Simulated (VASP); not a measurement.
Write the native input for VASP 6.6.1 that does the following.

* Task: relaxation of cell and atoms
* Functional: r2SCAN
* Potentials or basis: VASP PAW PBE potentials, release 64 (Ag, As)
* Cutoff: 550 eV
* k mesh: 6 × 6 × 6
* Occupations: methfessel-paxton, width 0.0612 eV
* Spin: no spin polarisation
* Hubbard terms: Ag d U = 5.0 eV
* Dipole correction: no
* Further INCAR settings: ALGO = Normal; EDIFF = 1e-07; IBRION = 2; EDIFFG = -0.01; NSW = 60; ISIF = 3

AgAs:

```xyz
2
Lattice="0.0000 2.8324 2.8324 2.8324 0.0000 2.8324 2.8324 2.8324 0.0000" Properties=species:S:1:pos:R:3 pbc="T T T"
Ag    2.8324    2.8324    2.8324
As    0.0000    0.0000    0.0000
```

These files were run (other wordings do the same):

POSCAR

```
AgAs
1.0
    0.0000000000      2.8323730000      2.8323730000
    2.8323730000      0.0000000000      2.8323730000
    2.8323730000      2.8323730000      0.0000000000
Ag As
1 1
Direct
    0.5000000000      0.5000000000      0.5000000000
    0.0000000000      0.0000000000      0.0000000000
```

INCAR.step1

```
SYSTEM = AgAs
ALGO = Normal ; EDIFF = 1E-5
EDIFFG = -0.005 ; ENCUT = 550
GGA = PE ; GGA_COMPAT = .FALSE.
IBRION = 2 ; ISIF = 3
ISMEAR = 1 ; LASPH = .TRUE.
LCHARG = .FALSE. ; LDAU = .TRUE.
LDAUJ = 0 0 ; LDAUL = 2 -1
LDAUTYPE = 2 ; LDAUU = 5 0
LMAXMIX = 4 ; LREAL = .FALSE.
LWAVE = .TRUE. ; NELM = 200
NELMIN = 4 ; NSW = 100
PREC = Accurate ; SIGMA = 0.0612
```

INCAR.step2

```
SYSTEM = AgAs
ALGO = Normal ; EDIFF = 1E-7
EDIFFG = -0.01 ; ENCUT = 550
GGA_COMPAT = .FALSE. ; IBRION = 2
ISIF = 3 ; ISMEAR = 1
ISTART = 1 ; LASPH = .TRUE.
LCHARG = .FALSE. ; LDAU = .TRUE.
LDAUJ = 0 0 ; LDAUL = 2 -1
LDAUPRINT = 1 ; LDAUTYPE = 2
LDAUU = 5 0 ; LMAXMIX = 4
LMIXTAU = .TRUE. ; LREAL = .FALSE.
LWAVE = .FALSE. ; METAGGA = R2SCAN
NELM = 200 ; NELMIN = 4
NSW = 60 ; PREC = Accurate
SIGMA = 0.0612
```

KPOINTS

```
k-points
0
G
  6 6 6
  0 0 0
```

Potentials or basis: VASP PAW PBE potentials, release 64 (Ag, As).

Launch:

```sh
$ cat potpaw_PBE.64/Ag/POTCAR potpaw_PBE.64/As/POTCAR > POTCAR
$ cp INCAR.step1 INCAR
$ mpirun -np 1 vasp_std > vasp.out
$ cp INCAR.step2 INCAR
$ mpirun -np 1 vasp_std > vasp.out
```

It gave:

```json
{
 "Relaxed volume": "19.62 Å³/atom",
 "Relaxed cell": "a = 3.814 Å, b = 3.814 Å, c = 3.814 Å, α = 60.00°, β = 60.00°, γ = 60.00°",
 "Space group after relaxing (to 0.1 Å)": "Fm-3m (No. 225)",
 "Energy gained by relaxing": "91.9 meV/atom",
 "Ionic steps": "3",
 "Pressure after relaxing": "0.0 GPa",
 "Band gap on the k mesh": "zero (bands 8 and 9 overlap by 4.00 eV)"
}
```

Caveat: the PAW data sets were made with another functional, which shifts forces and pressure a little; U without spin polarisation on a metal has little footing; the U is typed as a test and isn't derived for this compound.

It took 2.7 min on 1 thread of Intel(R) Xeon(R) Processor (Emerald Rapids), with other jobs on the host, peak memory 0.2 GiB.
